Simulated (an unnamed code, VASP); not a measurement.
# One calculation of ZnS, two programs

File INCAR:

```
SYSTEM = ZnS
  PREC = Accurate
  ENCUT = 600
  EDIFF = 1E-6
  ISMEAR = -1
  SIGMA = 0.02
  LREAL = .FALSE.
  LASPH = .TRUE.
  NELM = 80
  ALGO = Normal
  ISIF = 3
  LWAVE = .FALSE.
  LCHARG = .FALSE.
  IBRION = 2
  NSW = 80
  EDIFFG = -0.01
```

Contents of KPOINTS:

```
regular mesh
0
G
  12 12 4
  0 0 0
```

The input POSCAR:

```
ZnS
1.0
    3.8110000000      0.0000000000      0.0000000000
   -1.9055000000      3.3004228100      0.0000000000
    0.0000000000      0.0000000000      6.2340000000
Zn S
2 2
Direct
    0.3333333300      0.6666666700      0.0000000000
    0.6666666700      0.3333333300      0.5000000000
    0.3333333300      0.6666666700      0.3850000000
    0.6666666700      0.3333333300      0.8850000000
```

Input for the unnamed code:

```yaml
crystal:
  lattice:
    - [3.811, 0.0, 0.0]
    - [-1.9055, 3.30042281, 0.0]
    - [0.0, 0.0, 6.234]
  atoms:
    - { symbol: Zn, position: [0.33333333, 0.66666667, 0.0] }
    - { symbol: Zn, position: [0.66666667, 0.33333333, 0.5] }
    - { symbol: S, position: [0.33333333, 0.66666667, 0.385] }
    - { symbol: S, position: [0.66666667, 0.33333333, 0.885] }
  symmetry: { tolerance: 0.0003 }
hamiltonian:
  xc: lda
  pseudopotentials: { kind: paw, paw: { folder: soft_1 } }
basis:
  ecutwfc: 420
magnetization:
  spin_polarized: false
scf:
  occupations: { method: fermi_dirac, width: 0.02 }
kpoints:
  mp_grid: { grid: [12, 12, 4], shift: [0, 0, 0] }
output:
  forces: true
  stress: true
  eigenvalues: true
relax:
  max_steps: 60
  cell: {}
```

Alike in both runs: task relaxation of cell and atoms; functional LDA; k mesh 12 × 12 × 4; occupations fermi-dirac, width 0.02 eV; no spin polarisation.

```csv
,VASP,unnamed code
version,VASP 6.6.1,unnamed code
potentials or method,"VASP PAW LDA potentials, release 64 (Zn, S), cutoff 600 eV",PAW plane waves
valence electrons in the cell,36,36
```

|  | VASP | unnamed code | unnamed code less VASP |
| --- | --- | --- | --- |
| gap on the k mesh at the Fermi level, each at its own relaxed structure (eV) | 2.22 | 2.19 | -0.029 |
| relaxed volume (Å³/atom) | 18.64 | 18.58 | -0.056 |
| relaxed cell length with the largest relative difference (Å) | 3.743 | 3.738 | -0.0046 |

LDA's correlation is that of Perdew and Zunger in VASP and of Perdew and Wang (1992) in the unnamed code.

Cost of the runs:

- unnamed code: 28 s of wall time on 2 threads of an Intel Xeon 6975P-C (Granite Rapids), started by `dft run input.yaml --threads 2 --pin off --max-ram 5120MiB --backend cpu --events-out ev --progress --plain --runs-dir out`.

Each time is that of a single run on a host shared with other jobs, which can slow it. The unnamed code's time covers its whole relaxation, of 6 steps. The unnamed code was a development build. These times show the scale of the cost.
